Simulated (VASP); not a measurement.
# Rb (Im-3m) in VASP: a series of runs

The runs below take Rb through single point, with PBE+D3(BJ).

All numbers are computed with VASP 6.6.1; they aren't measurements. Logs are shortened: lines on timing, memory, paths and dates and some standing lists are left out, and cuts for length are marked.

**1. The cell of the first run**

Symmetry: Im-3m, No. 229, cubic system. The conventional cell has a = 5.610 Å, b = 5.610 Å, c = 5.610 Å, α = 90.00°, β = 90.00°, γ = 90.00°.

**2. Single point, PBE+D3(BJ) (88.27 Å³/atom)**

Input file INCAR:

```
PREC = Accurate
ENCUT = 500
EDIFF = 1E-6
ISMEAR = 0
SIGMA = 0.1
LREAL = F
LASPH = T
NELM = 120
ALGO = Normal
ISIF = 2
LWAVE = F
LCHARG = F
GGA = PE
IVDW = 12
NBANDS = 10
GGA_COMPAT = F
```

Input file KPOINTS:

```
regular mesh
0
Gamma
  10 10 10
```

Input file POSCAR:

```
Rb
1.0
   -2.8049048016      2.8049048016      2.8049048016
    2.8049048016     -2.8049048016      2.8049048016
    2.8049048016      2.8049048016     -2.8049048016
Rb
1
Direct
    0.0000000000      0.0000000000      0.0000000000
```

Potentials or basis: VASP PAW PBE potentials, release 64 (Rb_sv).

Run with:

```console
$ cat potpaw_PBE.64/Rb_sv/POTCAR > POTCAR
$ mpirun -np 1 vasp_std > vasp.out
```

OUTCAR:

```text
PREC = Accurate
   ENCUT = 500
   EDIFF = 1E-6
   ISMEAR = 0
   LREAL = F
   LASPH = T
   NELM = 120
   ISIF = 2
   GGA = PE
   IVDW = 12
 IVDW          = 12

 ion  position               nearest neighbor table
   1  0.000  0.000  0.000-

  LATTYP: Found a body centered cubic cell.
 ALAT       =     5.6098096032

  Lattice vectors:

 A1 = (  -2.8049048016,   2.8049048016,   2.8049048016)
 A2 = (   2.8049048016,  -2.8049048016,   2.8049048016)
 A3 = (   2.8049048016,   2.8049048016,  -2.8049048016)

Analysis of symmetry for initial positions (statically):
=====================================================================
 Subroutine PRICEL returns:
 Original cell was already a primitive cell.

 Routine SETGRP: Setting up the symmetry group for a
 body centered cubic supercell.

 Subroutine GETGRP returns: Found 48 space group operations
 (whereof 48 operations were pure point group operations)
 out of a pool of 48 trial point group operations.

The static configuration has the point symmetry O_h .

Analysis of symmetry for dynamics (positions and initial velocities):
=====================================================================
 Subroutine PRICEL returns:
 Original cell was already a primitive cell.

 Routine SETGRP: Setting up the symmetry group for a
 body centered cubic supercell.

 Subroutine GETGRP returns: Found 48 space group operations
 (whereof 48 operations were pure point group operations)
 out of a pool of 48 trial point group operations.

The dynamic configuration has the point symmetry O_h .

 Subroutine INISYM returns: Found 48 space group operations
 (whereof 48 operations are pure point group operations),
 and found     1 'primitive' translations

----------------------------------------------------------------------------------------

                                     Primitive cell

  volume of cell :      88.2703

  direct lattice vectors                    reciprocal lattice vectors
    -2.804904802  2.804904802  2.804904802     0.000000000  0.178259169  0.178259169
     2.804904802 -2.804904802  2.804904802     0.178259169  0.000000000  0.178259169
     2.804904802  2.804904802 -2.804904802     0.178259169  0.178259169  0.000000000

  length of vectors
     4.858237627  4.858237627  4.858237627     0.252096535  0.252096535  0.252096535

  position of ions in fractional coordinates (direct lattice)
     0.000000000  0.000000000  0.000000000

  ion indices of the primitive-cell ions
   primitive index   ion index
                 1           1

[... 76 lines left out ...]
   NFREE  =      0    steps in history (QN), initial steepest desc. (CG)
   ISIF   =      2    stress and relaxation
   ISYM   =      2    0-nonsym 1-usesym 2-fastsym
   POTIM  = 0.5000    time-step for ionic-motion
   TEBEG  =    0.0;   TEEND  =   0.0 temperature during run
   PSTRESS=    0.0 pullay stress
   NELECT =       9.0000    total number of electrons
   NUPDOWN=      -1.0000    fix difference up-down
   EMIN   =  10.00;   EMAX   =-10.00  energy-range for DOS
   EFERMI =   0.00;   METHOD = LEGACY
   ISMEAR =     0;   SIGMA  =   0.10  broadening in eV -4-tet -1-fermi 0-gaus
   EFERMI_NEDOS =   21; number of points for ismear=-14 and -15
   IALGO  =     38    algorithm
   IMIX   =      4    mixing-type and parameters
     AMIX     =   0.40;   BMIX     =  1.00
     AMIX_MAG =   1.60;   BMIX_MAG =  1.00
  volume/ion in A,a.u.               =      88.27       595.68
  Fermi-wavevector in a.u.,A,eV,Ry     =   0.764805  1.445272  7.958417  0.584927
  Thomas-Fermi vector in A             =   1.864787
   LORBIT       =      0    0 simple, 1 ext, 2 COOP (PROOUT), +10 PAW based schemes
   GGA     = PE    functional components
   LHFCALC =     F    Hartree Fock is set to
   AEXX    =    0.0000 exact exchange contribution
   IVDW    =    12    specifies the selected vdW correction
   LEPSILON=     F    determine dielectric tensor
   LRPA    =     F    only Hartree local field effects (RPA)
 non-spin polarized calculation
 Gauss-broadening in eV      SIGMA  =   0.10
  energy-cutoff  :      500.00
  volume of cell :       88.27
 maximum number of plane-waves:      2260
   NGX = 17   NGY = 17   NGZ = 17

 number of electron       9.0000000 magnetization

 Free energy of the ion-electron system (eV)
  ---------------------------------------------------
  ext. energy  EPLUGINS =         0.00000000
  ---------------------------------------------------
  free energy    TOTEN  =        -0.93497680 eV

  energy without entropy =       -0.92875597  energy(sigma->0) =       -0.93186639

 E-fermi :   0.0850     XC(G=0):  -5.5404

 val. band max:        0.0823517111   @ k =  -0.3000   0.4000   0.2000
 cond. band min:       0.1654644797   @ k =  -0.4000   0.4000   0.2000
 fundamental gap:      0.0831127686
 Fermi energy:         0.0850496467

 k-point     1 :       0.0000    0.0000    0.0000
  band No.  band energies     occupation
      1     -28.8062      2.00000
      2     -12.8453      2.00000
      3     -12.8453      2.00000
      4     -12.8453      2.00000
      5      -1.9316      2.00000
      6       3.7885      0.00000
      7       3.7885      0.00000
      8       3.7885      0.00000
      9       4.7427      0.00000
     10       4.7427      0.00000
[... 287 lines left out ...]
 k-point    24 :      -0.3000    0.3000    0.1000
  band No.  band energies     occupation
      1     -28.8027      2.00000
      2     -12.9141      2.00000
      3     -12.8723      2.00000
      4     -12.8533      2.00000
      5      -0.8002      2.00000
      6       2.2107      0.00000
      7       3.0033      0.00000
      8       3.8781      0.00000
      9       4.7596      0.00000
     10       5.1846      0.00000

 [... further k-points ...]

------------------------ aborting loop because EDIFF is reached ----------------------------------------

 Edisp (eV)   -0.10484

 E8    (eV) :    -0.0601

  FORCE on cell =-STRESS in cart. coord.  units (eV):
  Direction    XX          YY          ZZ          XY          YZ          ZX
  --------------------------------------------------------------------------------------
  -------------------------------------------------------------------------------------
  Total      -0.04804    -0.04804    -0.04804     0.00000     0.00000    -0.00000
  in kB      -0.87200    -0.87200    -0.87200     0.00000     0.00000    -0.00000
  external pressure =       -0.87 kB  Pullay stress =        0.00 kB

 VOLUME and BASIS-vectors are now :
 -----------------------------------------------------------------------------
  energy-cutoff  :      500.00
  volume of cell :       88.27
      direct lattice vectors                 reciprocal lattice vectors
    -2.804904802  2.804904802  2.804904802     0.000000000  0.178259169  0.178259169
     2.804904802 -2.804904802  2.804904802     0.178259169  0.000000000  0.178259169
     2.804904802  2.804904802 -2.804904802     0.178259169  0.178259169  0.000000000

 POSITION                                       TOTAL-FORCE (eV/Angst)
 -----------------------------------------------------------------------------------
      0.00000      0.00000      0.00000        -0.000000     -0.000000     -0.000000
 -----------------------------------------------------------------------------------
    total drift:                               -0.000000      0.000000      0.000000

  FREE ENERGIE OF THE ION-ELECTRON SYSTEM (eV)
  ---------------------------------------------------
  free  energy   TOTEN  =        -1.0398153267 eV

  energy  without entropy=       -1.0335945016  energy(sigma->0) =       -1.03670491
```

Wall time 22 s (1 thread of Intel Xeon 8481C, shared host); peak memory 0.22 GiB.

Results:

| Item | Value |
| --- | --- |
| Free energy | -1.0398 eV |
| Pressure | -0.1 GPa |
| Band gap on the k mesh | zero (an odd number of electrons rules out a gap without spin polarisation) |
| Dispersion energy per atom | -0.105 eV |

Levels at points of the mesh, in eV from the Fermi level:
| k point | band 2 | band 3 | band 4 | band 5 | band 6 | band 7 | band 8 | band 9 |
| --- | --- | --- | --- | --- | --- | --- | --- | --- |
| (0.00, 0.00, 0.00) | -12.93 | -12.93 | -12.93 | -2.02 | 3.70 | 3.70 | 3.70 | 4.66 |
| (0.50, 0.00, 0.00) | -13.04 | -12.97 | -12.93 | 0.23 | 0.80 | 2.59 | 4.31 | 5.24 |
| (0.50, 0.50, 0.50) | -13.01 | -13.01 | -13.01 | 1.23 | 1.23 | 3.33 | 3.33 | 3.33 |

**3. Single point, PBE+D3(BJ)**

This run uses another cell than the first one, of 85.70 Å³/atom.

Input file INCAR:

```
  PREC = Accurate
  ENCUT = 500
  EDIFF = 1E-6
  ISMEAR = 0
  SIGMA = 0.1
  LREAL = False
  LASPH = True
  NELM = 120
  ALGO = Normal
  ISIF = 2
  LWAVE = False
  LCHARG = False
  GGA = PE
  IVDW = 12
  NBANDS = 10
  GGA_COMPAT = False
```

Input file KPOINTS:

```
Automatic mesh
0
Gamma
  10 10 10
```

Input file POSCAR:

```
Rb
1.0
   -2.7774039639      2.7774039639      2.7774039639
    2.7774039639     -2.7774039639      2.7774039639
    2.7774039639      2.7774039639     -2.7774039639
Rb
1
Direct
    0.0000000000      0.0000000000      0.0000000000
```

Potentials or basis: VASP PAW PBE potentials, release 64 (Rb_sv).

Run with:

```console
$ cat potpaw_PBE.64/Rb_sv/POTCAR > POTCAR
$ mpirun -np 1 vasp_std > vasp.out
```

Run time: 31 s. Hardware: 1 thread of Intel Xeon 8481C, shared host; peak memory 0.22 GiB.

It converged, with:

```
Free energy                : -1.0405 eV
Pressure                   : 0.0 GPa
Band gap on the k mesh     : zero (an odd number of electrons rules out a gap without spin polarisation)
Dispersion energy per atom : -0.108 eV
```

Levels at points of the mesh, in eV from the Fermi level:
```tsv
k point	band 2	band 3	band 4	band 5	band 6	band 7	band 8	band 9
(0.00, 0.00, 0.00)	-12.91	-12.91	-12.91	-2.06	3.73	3.73	3.73	4.70
(0.50, 0.00, 0.00)	-13.03	-12.95	-12.91	0.22	0.82	2.59	4.38	5.32
(0.50, 0.50, 0.50)	-13.00	-13.00	-13.00	1.21	1.21	3.41	3.41	3.41
```

The gap in the log of VASP goes by the Fermi energy; the results here count the filled bands.